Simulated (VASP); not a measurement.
Write the native input for VASP 6.6.1 that does the following.

```yaml
Task: single point
Functional: PBE
Potentials_or_basis: VASP PAW PBE potentials, release 64 (Ga_d, Bi_d, O)
Cutoff: 600 eV
k_mesh: 8 × 4 × 4
Occupations: gaussian, width 0.2 eV
Spin: no spin polarisation
Dipole_correction: no
Further_INCAR_settings: ALGO = Normal; EDIFF = 1e-06; NBANDS = 50
```

The structure of GaBiO2 lies in POSCAR:

```
GaBiO2
1.0
   -2.7609485693      1.5933176660      0.0211277648
   -2.7609485693     -4.7799529980      0.0211277648
   -1.7843683786      0.0000000000      6.8266481944
Ga Bi O
2 2 4
Direct
    1.0000000000      1.0000000000      0.0000000000
    0.5000000000      0.5000000000      0.0000000000
    0.2500000000      0.7500000000      0.5000000000
    0.7500000000      0.2500000000      0.5000000000
    0.4275797647      0.8091932549      0.1449726861
    0.9275797647      0.3091932549      0.1449726861
    0.0724202353      0.6908067451      0.8550273139
    0.5724202353      0.1908067451      0.8550273139
```

These files were run (other wordings do the same):

INCAR

```
SYSTEM = GaBiO2
ALGO     = Normal         ! electronic algorithm
EDIFF    = 1E-6           ! SCF threshold, eV
ENCUT    = 600            ! plane-wave cutoff, eV
GGA      = PE             ! functional
GGA_COMPAT= .FALSE.      
ISIF     = 2              ! what is computed and relaxed
ISMEAR   = 0              ! smearing method
LASPH    = .TRUE.         ! aspherical terms in the spheres
LCHARG   = .FALSE.        ! write CHGCAR
LREAL    = .FALSE.        ! projectors in reciprocal space
LWAVE    = .FALSE.        ! write WAVECAR
NBANDS   = 50             ! bands
NELM     = 120            ! most SCF steps
PREC     = Accurate       ! precision mode
SIGMA    = 0.2            ! smearing width, eV
```

KPOINTS

```
k-points
0
G
  8 4 4
  0 0 0
```

Potentials or basis: VASP PAW PBE potentials, release 64 (Ga_d, Bi_d, O).

Command:

```console
$ cat potpaw_PBE.64/Ga_d/POTCAR potpaw_PBE.64/Bi_d/POTCAR potpaw_PBE.64/O/POTCAR > POTCAR
$ mpirun -np 1 vasp_std > vasp.out
```

Results of the run:

```json
{
  "Pressure": "0.0 GPa",
  "Largest force": "0.041 eV/Å",
  "Band gap on the k mesh": "zero (bands 40 and 41 overlap by 2.31 eV)"
}
```

Caveat: spin-orbit coupling is left out, which moves the levels of the heavy elements.

Run time: 16 min on 1 thread of Intel Xeon 8259CL, with other jobs on the host, peak memory 0.55 GiB.
